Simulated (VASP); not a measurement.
# Si3N in VASP: further runs

Si3N is run at these levels: PBE+D3(BJ); tasks: single point.

Everything below comes from runs of VASP 6.6.1. Logs are shortened: lines on timing, memory, paths and dates and some standing lists are left out, and cuts for length are marked.

## 1. The cell of the first run

The cell holds a slab with vacuum, 8 atoms: a = 3.833 Å, b = 5.421 Å, c = 22.488 Å, α = 90.00°, β = 90.00°, γ = 90.00°.

## 2. Single point, PBE+D3(BJ)

INCAR reads:

```
SYSTEM = Si3N
PREC = Accurate ; ENCUT = 1000
EDIFF = 1E-6 ; ISMEAR = 0
SIGMA = 0.05 ; LREAL = .False.
LASPH = .True. ; NELM = 120
ALGO = Normal ; ISIF = 2
LWAVE = .False. ; LCHARG = .False.
LDIPOL = .True. ; IDIPOL = 3
DIPOL = 0.5 0.5 0.321 ; GGA = PE
IVDW = 12 ; NBANDS = 27
GGA_COMPAT = .False. ; NELMDL = -8
```

KPOINTS reads:

```
regular mesh
0
Gamma
  7 5 1
  0 0 0
```

POSCAR reads:

```
Si3N
1.0
    3.8333442755      0.0000000000      0.0000000000
    0.0000000000      5.4211674636      0.0000000000
    0.0000000000      0.0000000000     22.4877586337
Si N
6 2
Direct
    0.5000000000      0.0000000000      0.1778745523
    0.0000000000      0.2500000000      0.1778745523
    0.0000000000      0.5038839981      0.2608672216
    0.5000000000      0.7461160019      0.2608672216
    0.5000000000      0.0086033066      0.3418641564
    0.0000000000      0.2413966934      0.3418641564
    0.5000000000      0.5086033066      0.4797169344
    0.5000000000      0.5086033066      0.5286324363
```

Potentials or basis: VASP PAW PBE potentials, release 64 (Si, N_h).

Run with:

```sh
cat potpaw_PBE.64/Si/POTCAR potpaw_PBE.64/N_h/POTCAR > POTCAR
mpirun -np 1 vasp_std > vasp.out
```

OUTCAR:

```text
SYSTEM = Si3N
   PREC = Accurate
   ENCUT = 1000
   EDIFF = 1E-6
   ISMEAR = 0
   LREAL = .False.
   LASPH = .True.
   NELM = 120
   ISIF = 2
   GGA = PE
   IVDW = 12
   NELMDL = -8
 IVDW          = 12

 ion  position               nearest neighbor table
   1  0.500  0.000  0.178-   4 2.32   2 2.35   2 2.35
   2  0.000  0.250  0.178-   3 2.32   1 2.35   1 2.35
   3  0.000  0.504  0.261-   6 2.31   2 2.32   4 2.32   4 2.32
   4  0.500  0.746  0.261-   5 2.31   1 2.32   3 2.32   3 2.32
   5  0.500  0.009  0.342-   6 2.29   6 2.29   4 2.31
   6  0.000  0.241  0.342-   5 2.29   5 2.29   3 2.31
   7  0.500  0.509  0.480-   8 1.10
   8  0.500  0.509  0.529-   7 1.10

  LATTYP: Found a simple orthorhombic cell.
 ALAT       =     3.8333442755
 B/A-ratio  =     1.4142135624
 C/A-ratio  =     5.8663550721

  Lattice vectors:

 A1 = (   3.8333442755,   0.0000000000,   0.0000000000)
 A2 = (   0.0000000000,   5.4211674636,   0.0000000000)
 A3 = (   0.0000000000,   0.0000000000,  22.4877586337)

Analysis of symmetry for initial positions (statically):
=====================================================================
 Subroutine PRICEL returns:
 Original cell was already a primitive cell.

 Routine SETGRP: Setting up the symmetry group for a
 simple orthorhombic supercell.

 Subroutine GETGRP returns: Found  2 space group operations
 (whereof  2 operations were pure point group operations)
 out of a pool of  8 trial point group operations.

The static configuration has the point symmetry C_1h.

Analysis of symmetry for dynamics (positions and initial velocities):
=====================================================================
 Subroutine PRICEL returns:
 Original cell was already a primitive cell.

 Routine SETGRP: Setting up the symmetry group for a
 simple orthorhombic supercell.

 Subroutine GETGRP returns: Found  2 space group operations
 (whereof  2 operations were pure point group operations)
 out of a pool of  8 trial point group operations.

The dynamic configuration has the point symmetry C_1h.

[... 100 lines left out ...]
   NSW    =      0    number of steps for IOM
   IBRION =     -1    ionic relax: 0-MD 1-quasi-New 2-CG
   NFREE  =      0    steps in history (QN), initial steepest desc. (CG)
   ISIF   =      2    stress and relaxation
   ISYM   =      2    0-nonsym 1-usesym 2-fastsym
   POTIM  = 0.5000    time-step for ionic-motion
   TEBEG  =    0.0;   TEEND  =   0.0 temperature during run
   PSTRESS=    0.0 pullay stress
   NELECT =      34.0000    total number of electrons
   NUPDOWN=      -1.0000    fix difference up-down
   EMIN   =  10.00;   EMAX   =-10.00  energy-range for DOS
   EFERMI =   0.00;   METHOD = LEGACY
   ISMEAR =     0;   SIGMA  =   0.05  broadening in eV -4-tet -1-fermi 0-gaus
   EFERMI_NEDOS =   21; number of points for ismear=-14 and -15
   IALGO  =     38    algorithm
   IMIX   =      4    mixing-type and parameters
     AMIX     =   0.40;   BMIX     =  1.00
     AMIX_MAG =   1.60;   BMIX_MAG =  1.00
  volume/ion in A,a.u.               =      58.42       394.21
  Fermi-wavevector in a.u.,A,eV,Ry     =   0.683432  1.291500  6.355006  0.467080
  Thomas-Fermi vector in A             =   1.762794
   LORBIT       =      0    0 simple, 1 ext, 2 COOP (PROOUT), +10 PAW based schemes
   GGA     = PE    functional components
   LHFCALC =     F    Hartree Fock is set to
   AEXX    =    0.0000 exact exchange contribution
   IVDW    =    12    specifies the selected vdW correction
   LEPSILON=     F    determine dielectric tensor
   LRPA    =     F    only Hartree local field effects (RPA)
 non-spin polarized calculation
 Gauss-broadening in eV      SIGMA  =   0.05
  energy-cutoff  :     1000.00
  volume of cell :      467.32
 maximum number of plane-waves:     33592
 NGX is ok and might be reduce to    40

 dipolmoment           0.000000      0.000000     -0.002554 electrons x Angstroem

 number of electron      34.0000000 magnetization

 dipolmoment           0.000000      0.000000      0.002773 electrons x Angstroem

 Free energy of the ion-electron system (eV)
  ---------------------------------------------------
  ext. energy  EPLUGINS =         0.00000000
  ---------------------------------------------------
  free energy    TOTEN  =       -45.19968326 eV

  energy without entropy =      -45.19224031  energy(sigma->0) =      -45.19596179

 E-fermi :  -1.7241     XC(G=0):  -3.8144

 val. band max:       -1.7365085167   @ k =   0.2857   0.2000   0.0000
 cond. band min:      -1.7178176014   @ k =   0.2857   0.4000   0.0000
 fundamental gap:      0.0186909153
 Fermi energy:        -1.7240677752

 k-point     1 :       0.0000    0.0000    0.0000
  band No.  band energies     occupation
      1     -25.3196      2.00000
      2     -13.1357      2.00000
      3     -11.2905      2.00000
      4     -10.6309      2.00000
      5      -9.8305      2.00000
      6      -8.7985      2.00000
[... 349 lines left out ...]
     26       2.7326      0.00000
     27       3.2368      0.00000

------------------------ aborting loop because EDIFF is reached ----------------------------------------

 vacuum level on the upper side and lower side of the slab       (xc-potential included)        -0.085        -0.106

 Edisp (eV)   -1.63437

 E8    (eV) :    -0.6922

  FORCE on cell =-STRESS in cart. coord.  units (eV):
  Direction    XX          YY          ZZ          XY          YZ          ZX
  --------------------------------------------------------------------------------------
  -------------------------------------------------------------------------------------
  Total       0.16073     0.23017     0.83601     0.00000    -0.00875     0.00000
  in kB       0.55105     0.78911     2.86620     0.00000    -0.02999     0.00000
  external pressure =        1.40 kB  Pullay stress =        0.00 kB

 VOLUME and BASIS-vectors are now :
 -----------------------------------------------------------------------------
  energy-cutoff  :     1000.00
  volume of cell :      467.32
      direct lattice vectors                 reciprocal lattice vectors
     3.833344276  0.000000000  0.000000000     0.260868821  0.000000000  0.000000000
     0.000000000  5.421167464  0.000000000     0.000000000  0.184462112  0.000000000
     0.000000000  0.000000000 22.487758634     0.000000000  0.000000000  0.044468638

 POSITION                                       TOTAL-FORCE (eV/Angst)
 -----------------------------------------------------------------------------------
      1.91667      0.00000      4.00000         0.000000      0.548022     -0.064593
      0.00000      1.35529      4.00000         0.000000     -0.549099     -0.052246
      0.00000      2.73164      5.86632         0.000000     -0.068803      0.002308
      1.91667      4.04482      5.86632         0.000000      0.083314      0.013108
      1.91667      0.04664      7.68776         0.000000      0.016031      0.066163
      0.00000      1.30865      7.68776         0.000000     -0.033905      0.049564
      1.91667      2.75722     10.78776         0.000000      0.004595     -0.469670
      1.91667      2.75722     11.88776         0.000000     -0.000156      0.455365
 -----------------------------------------------------------------------------------
    total drift:                                0.000000      0.000028     -0.000024

  FREE ENERGIE OF THE ION-ELECTRON SYSTEM (eV)
  ---------------------------------------------------
  free  energy   TOTEN  =       -46.8340561827 eV

  energy  without entropy=      -46.8266132343  energy(sigma->0) =      -46.83033471

 vacuum level on the upper side and lower side of the slab         3.079         3.057
```

stdout:

```text
POSCAR found type information on POSCAR SiN
 POSCAR found :  2 types and       8 ions
 scaLAPACK will be used
 LDA part: xc-table for (Slater+PW92), standard interpolation
 POSCAR, INCAR and KPOINTS ok, starting setup
 FFT: planning ... GRIDC
 FFT: planning ... GRID_SOFT
 FFT: planning ... GRID
 WAVECAR not read
 entering main loop
```

Run time: 21 min. Hardware: 1 thread of AMD EPYC 7R43 (Zen 3), shared host; peak memory 1.1 GiB.

What came out:

| Property | Result |
| --- | --- |
| Free energy | -46.8341 eV |
| Largest force | 0.552 eV/Å |
| Band gap on the k mesh | zero (bands 17 and 18 overlap by 0.26 eV) |
| Dispersion energy per atom | -0.204 eV |

Forces in eV/Å, atoms in the order of the input:
```
Si   0.000  0.548 -0.065
Si   0.000 -0.549 -0.052
Si   0.000 -0.069  0.002
Si   0.000  0.083  0.013
Si   0.000  0.016  0.066
Si   0.000 -0.034  0.050
N    0.000  0.005 -0.470
N    0.000  0.000  0.455
```

## 3. Single point, PBE+D3(BJ)

INCAR reads:

```
  ALGO = Normal
  DIPOL = 0.5 0.5 0.321
  EDIFF = 1E-6
  ENCUT = 1000
  GGA = PE
  GGA_COMPAT = False
  IDIPOL = 3
  ISIF = 2
  ISMEAR = 0
  IVDW = 12
  LASPH = True
  LCHARG = False
  LDIPOL = True
  LREAL = False
  LWAVE = False
  NBANDS = 27
  NELM = 120
  NELMDL = -8
  PREC = Accurate
  SIGMA = 0.05
```

KPOINTS reads:

```
k-points
0
Gamma
  7 5 1
```

POSCAR: that of step 2 with these lines changed.

```diff
@@ -14,3 +14,3 @@
     0.0000000000      0.2413966934      0.3418641564
-    0.5000000000      0.5086033066      0.4797169344
-    0.5000000000      0.5086033066      0.5286324363
+    1.0000000000      0.6752699732      0.4797169344
+    1.0000000000      0.6752699732      0.5286324363
```

Potentials or basis: VASP PAW PBE potentials, release 64 (Si, N_h).

Run with:

```sh
cat potpaw_PBE.64/Si/POTCAR potpaw_PBE.64/N_h/POTCAR > POTCAR
mpirun -np 1 vasp_std > vasp.out
```

OUTCAR:

```text
EDIFF = 1E-6
   ENCUT = 1000
   GGA = PE
   ISIF = 2
   ISMEAR = 0
   IVDW = 12
   LASPH = True
   LREAL = False
   NELM = 120
   NELMDL = -8
   PREC = Accurate
 IVDW          = 12

 ion  position               nearest neighbor table
   1  0.500  0.000  0.178-   4 2.32   2 2.35   2 2.35
   2  0.000  0.250  0.178-   3 2.32   1 2.35   1 2.35
   3  0.000  0.504  0.261-   6 2.31   2 2.32   4 2.32   4 2.32
   4  0.500  0.746  0.261-   5 2.31   1 2.32   3 2.32   3 2.32
   5  0.500  0.009  0.342-   6 2.29   6 2.29   4 2.31
   6  0.000  0.241  0.342-   5 2.29   5 2.29   3 2.31
   7  0.000  0.675  0.480-   8 1.10
   8  0.000  0.675  0.529-   7 1.10

  LATTYP: Found a simple orthorhombic cell.
 ALAT       =     3.8333442755
 B/A-ratio  =     1.4142135624
 C/A-ratio  =     5.8663550721

  Lattice vectors:

 A1 = (   3.8333442755,   0.0000000000,   0.0000000000)
 A2 = (   0.0000000000,   5.4211674636,   0.0000000000)
 A3 = (   0.0000000000,   0.0000000000,  22.4877586337)

Analysis of symmetry for initial positions (statically):
=====================================================================
 Subroutine PRICEL returns:
 Original cell was already a primitive cell.

 Routine SETGRP: Setting up the symmetry group for a
 simple orthorhombic supercell.

 Subroutine GETGRP returns: Found  2 space group operations
 (whereof  2 operations were pure point group operations)
 out of a pool of  8 trial point group operations.

The static configuration has the point symmetry C_1h.

Analysis of symmetry for dynamics (positions and initial velocities):
=====================================================================
 Subroutine PRICEL returns:
 Original cell was already a primitive cell.

 Routine SETGRP: Setting up the symmetry group for a
 simple orthorhombic supercell.

 Subroutine GETGRP returns: Found  2 space group operations
 (whereof  2 operations were pure point group operations)
 out of a pool of  8 trial point group operations.

The dynamic configuration has the point symmetry C_1h.

 Subroutine INISYM returns: Found  2 space group operations
 (whereof  2 operations are pure point group operations),
 and found     1 'primitive' translations

----------------------------------------------------------------------------------------

                                     Primitive cell

  volume of cell :     467.3226

  direct lattice vectors                    reciprocal lattice vectors
     3.833344276  0.000000000  0.000000000     0.260868821  0.000000000  0.000000000
     0.000000000  5.421167464  0.000000000     0.000000000  0.184462112  0.000000000
     0.000000000  0.000000000 22.487758634     0.000000000  0.000000000  0.044468638

  length of vectors
     3.833344276  5.421167464 22.487758634     0.260868821  0.184462112  0.044468638

  position of ions in fractional coordinates (direct lattice)
     0.500000000  0.000000000  0.177874552
     0.000000000  0.250000000  0.177874552
     0.000000000  0.503883998  0.260867222
[... 56 lines left out ...]
  0.428571  0.400000  0.000000      4.000000
   k-points           NKPTS =     12   k-points in BZ     NKDIM =     12   number of bands    NBANDS=     27
   number of dos      NEDOS =    301   number of ions     NIONS =      8
   total plane-waves  NPLWV = 537600
   dimension x,y,z NGX =    40 NGY =   56 NGZ =  240
   dimension x,y,z NGXF=    80 NGYF=  112 NGZF=  480
   ions per type =               6   2
   NGX,Y,Z   is equivalent  to a cutoff of  17.35, 17.17, 17.74 a.u.
   NGXF,Y,Z  is equivalent  to a cutoff of  34.69, 34.35, 35.49 a.u.
 SYSTEM =  unknown system
   PREC   = accura    normal or accurate (medium, high low for compatibility)
   ISTART =      0    job   : 0-new  1-cont  2-samecut
   ICHARG =      2    charge: 1-file 2-atom 10-const
   ISPIN  =      1    spin polarized calculation?
   LNONCOLLINEAR =      F non collinear calculations
   LSORBIT =      F    spin-orbit coupling
   LASPH  =      T    aspherical Exc in radial PAW
   ENCUT  = 1000.0 eV  73.50 Ry    8.57 a.u.   9.88 13.98 57.98*2*pi/ulx,y,z
   NELM   =    120;   NELMIN=  2; NELMDL= -8     # of ELM steps
   EDIFF  = 0.1E-05   stopping-criterion for ELM
   LREAL  =      F    real-space projection
   EDIFFG = 0.1E-04   stopping-criterion for IOM
   NSW    =      0    number of steps for IOM
   IBRION =     -1    ionic relax: 0-MD 1-quasi-New 2-CG
   NFREE  =      0    steps in history (QN), initial steepest desc. (CG)
   ISIF   =      2    stress and relaxation
   ISYM   =      2    0-nonsym 1-usesym 2-fastsym
   POTIM  = 0.5000    time-step for ionic-motion
   TEBEG  =    0.0;   TEEND  =   0.0 temperature during run
   PSTRESS=    0.0 pullay stress
   NELECT =      34.0000    total number of electrons
   NUPDOWN=      -1.0000    fix difference up-down
   EMIN   =  10.00;   EMAX   =-10.00  energy-range for DOS
   EFERMI =   0.00;   METHOD = LEGACY
   ISMEAR =     0;   SIGMA  =   0.05  broadening in eV -4-tet -1-fermi 0-gaus
   EFERMI_NEDOS =   21; number of points for ismear=-14 and -15
   IALGO  =     38    algorithm
   IMIX   =      4    mixing-type and parameters
     AMIX     =   0.40;   BMIX     =  1.00
     AMIX_MAG =   1.60;   BMIX_MAG =  1.00
  volume/ion in A,a.u.               =      58.42       394.21
  Fermi-wavevector in a.u.,A,eV,Ry     =   0.683432  1.291500  6.355006  0.467080
  Thomas-Fermi vector in A             =   1.762794
   LORBIT       =      0    0 simple, 1 ext, 2 COOP (PROOUT), +10 PAW based schemes
   GGA     = PE    functional components
   LHFCALC =     F    Hartree Fock is set to
   AEXX    =    0.0000 exact exchange contribution
   IVDW    =    12    specifies the selected vdW correction
   LEPSILON=     F    determine dielectric tensor
   LRPA    =     F    only Hartree local field effects (RPA)
 non-spin polarized calculation
 Gauss-broadening in eV      SIGMA  =   0.05
  energy-cutoff  :     1000.00
  volume of cell :      467.32
 maximum number of plane-waves:     33592
 NGX is ok and might be reduce to    40

 dipolmoment           0.000000      0.000000     -0.002877 electrons x Angstroem

 number of electron      34.0000000 magnetization

 dipolmoment           0.000000      0.000000      0.002640 electrons x Angstroem

 Free energy of the ion-electron system (eV)
  ---------------------------------------------------
  ext. energy  EPLUGINS =         0.00000000
  ---------------------------------------------------
  free energy    TOTEN  =       -45.20041998 eV

  energy without entropy =      -45.19292942  energy(sigma->0) =      -45.19667470

 E-fermi :  -1.7242     XC(G=0):  -3.8190

 val. band max:       -1.7355493733   @ k =   0.2857   0.2000   0.0000
 cond. band min:      -1.7188892756   @ k =   0.2857   0.4000   0.0000
 fundamental gap:      0.0166600977
 Fermi energy:        -1.7241722059

 k-point     1 :       0.0000    0.0000    0.0000
  band No.  band energies     occupation
      1     -25.3184      2.00000
      2     -13.1357      2.00000
      3     -11.2892      2.00000
      4     -10.6278      2.00000
      5      -9.8313      2.00000
      6      -8.7993      2.00000
[... 349 lines left out ...]
     26       2.7302      0.00000
     27       3.2347      0.00000

------------------------ aborting loop because EDIFF is reached ----------------------------------------

 vacuum level on the upper side and lower side of the slab       (xc-potential included)        -0.134        -0.155

 Edisp (eV)   -1.63299

 E8    (eV) :    -0.6915

  FORCE on cell =-STRESS in cart. coord.  units (eV):
  Direction    XX          YY          ZZ          XY          YZ          ZX
  --------------------------------------------------------------------------------------
  -------------------------------------------------------------------------------------
  Total       0.15088     0.23445     0.82394     0.00000     0.02620     0.00000
  in kB       0.51729     0.80378     2.82480     0.00000     0.08984     0.00000
  external pressure =        1.38 kB  Pullay stress =        0.00 kB

 VOLUME and BASIS-vectors are now :
 -----------------------------------------------------------------------------
  energy-cutoff  :     1000.00
  volume of cell :      467.32
      direct lattice vectors                 reciprocal lattice vectors
     3.833344276  0.000000000  0.000000000     0.260868821  0.000000000  0.000000000
     0.000000000  5.421167464  0.000000000     0.000000000  0.184462112  0.000000000
     0.000000000  0.000000000 22.487758634     0.000000000  0.000000000  0.044468638

 POSITION                                       TOTAL-FORCE (eV/Angst)
 -----------------------------------------------------------------------------------
      1.91667      0.00000      4.00000         0.000000      0.548530     -0.055030
      0.00000      1.35529      4.00000         0.000000     -0.547388     -0.063320
      0.00000      2.73164      5.86632         0.000000     -0.078760      0.013379
      1.91667      4.04482      5.86632         0.000000      0.072715      0.005656
      1.91667      0.04664      7.68776         0.000000      0.025977      0.065149
      0.00000      1.30865      7.68776         0.000000     -0.029264      0.050515
      0.00000      3.66075     10.78776         0.000000      0.013221     -0.467605
      0.00000      3.66075     11.88776         0.000000     -0.005032      0.451255
 -----------------------------------------------------------------------------------
    total drift:                               -0.000000     -0.000001      0.000043

  FREE ENERGIE OF THE ION-ELECTRON SYSTEM (eV)
  ---------------------------------------------------
  free  energy   TOTEN  =       -46.8334109875 eV

  energy  without entropy=      -46.8259204288  energy(sigma->0) =      -46.82966571

 vacuum level on the upper side and lower side of the slab         3.036         3.014
```

It took 11 min on 1 thread of Intel Xeon 6975P-C (Granite Rapids), shared host; peak memory 1.1 GiB.

Results:

| Item | Value |
| --- | --- |
| Free energy | -46.8334 eV |
| Largest force | 0.551 eV/Å |
| Band gap on the k mesh | zero (bands 17 and 18 overlap by 0.25 eV) |
| Dispersion energy per atom | -0.204 eV |

Forces in eV/Å, atoms in the order of the input:
```
Si   0.000  0.549 -0.055
Si   0.000 -0.547 -0.063
Si   0.000 -0.079  0.013
Si   0.000  0.073  0.006
Si   0.000  0.026  0.065
Si   0.000 -0.029  0.051
N    0.000  0.013 -0.468
N    0.000 -0.005  0.451
```
